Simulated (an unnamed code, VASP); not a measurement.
HfS2: VASP beside the unnamed code

The input INCAR:

```
ALGO = Normal
EDIFF = 1E-6
ENCUT = 500
GGA = PE
GGA_COMPAT = False
ISIF = 2
ISMEAR = 0
LASPH = True
LCHARG = True
LELF = True
LREAL = False
LVHAR = True
LWAVE = False
NBANDS = 18
NELM = 120
PREC = Accurate
SIGMA = 0.05
```

File KPOINTS:

```
k-points
0
Gamma
  9 9 4
```

The input POSCAR:

```
HfS2
1.0
    3.7007444241      0.0000000000      0.0000000000
   -1.8503722121      3.2049386842      0.0000000000
    0.0000000000      0.0000000000      6.8420286659
Hf S
1 2
Direct
    0.0000000000      0.0000000000      0.0000000000
    0.6666666667      0.3333333333      0.7886160202
    0.3333333333      0.6666666667      0.2113839798
```

Input for the unnamed code:

```yaml
crystal:
  lattice:
    - [3.7007444241, 0.0, 0.0]
    - [-1.8503722121, 3.2049386842, 0.0]
    - [0.0, 0.0, 6.8420286659]
  atoms:
    - { symbol: Hf, position: [0.0, 0.0, 0.0] }
    - { symbol: S, position: [0.6666666667, 0.3333333333, 0.7886160202] }
    - { symbol: S, position: [0.3333333333, 0.6666666667, 0.2113839798] }
basis:
  ecutwfc: 420
kpoints:
  mp_grid: { grid: [9, 9, 4] }
hamiltonian:
  xc: pbe
  pseudopotentials: { kind: paw, paw: { folder: soft_1 } }
scf:
  occupations: { method: gaussian, width: 0.05 }
output:
  forces: true
  stress: true
  eigenvalues: true
```

Change from the starting cell: mode 6 frozen in at +0.000 Å, equal normal strain along x and y +0.0133.

Alike in both runs: task single point; functional PBE; k mesh 9 × 9 × 4; occupations gaussian, width 0.05 eV; no spin polarisation.

|  | VASP | unnamed code |
| --- | --- | --- |
| version | VASP 6.6.1 | unnamed code |
| potentials or method | VASP PAW PBE potentials, release 64 (Hf_pv, S), cutoff 500 eV | scalar-relativistic, plane waves, PAW |
| valence electrons in the cell | 22 | 38 |

The unnamed code gave:

| Property | Result |
| --- | --- |
| gap on the k mesh at the Fermi level (eV) | 1.37 |
| least direct gap on the mesh (eV) | 2.09 |
| pressure (GPa) | -2.2 |
| traceless stress, the component that is largest in VASP (GPa) | 0.77 |
| rms of the force components (eV/Å) | 0.115 |

Question: What did VASP give for the same quantities?

Answer: gap on the k mesh at the Fermi level (eV): 1.38; least direct gap on the mesh (eV): 2.10; pressure (GPa): -2.7; traceless stress, the component that is largest in VASP (GPa): 0.86; rms of the force components (eV/Å): 0.146.

Atom by atom the forces differ by 0.031 eV/Å (rms over components). With one functional, cell and mesh, what is left measures potentials, basis and numerics. VASP's potentials hold 22 valence electrons a cell and the unnamed code's 38, so a difference there can come from the potentials and not from the codes.

Spin-orbit coupling is off throughout.

Cost of the runs:

|  | VASP | unnamed code |
| --- | --- | --- |
| wall time | not given | 10 s |
| run on | 1 core | 1 thread |
| processor | Intel Xeon 6975P-C (Granite Rapids) | Arm Neoverse N1 |
| launch command | `mpirun -np 1 vasp_std > vasp.out` | `dft run input.yaml --threads 1 --pin off --max-ram 2048MiB --backend cpu --events-out ev --progress --plain --runs-dir out` |

Each time is that of a single run on a host shared with other jobs, which can slow it. A time includes anything else that the run computed. The unnamed code was a development build. These times show the scale of the cost.
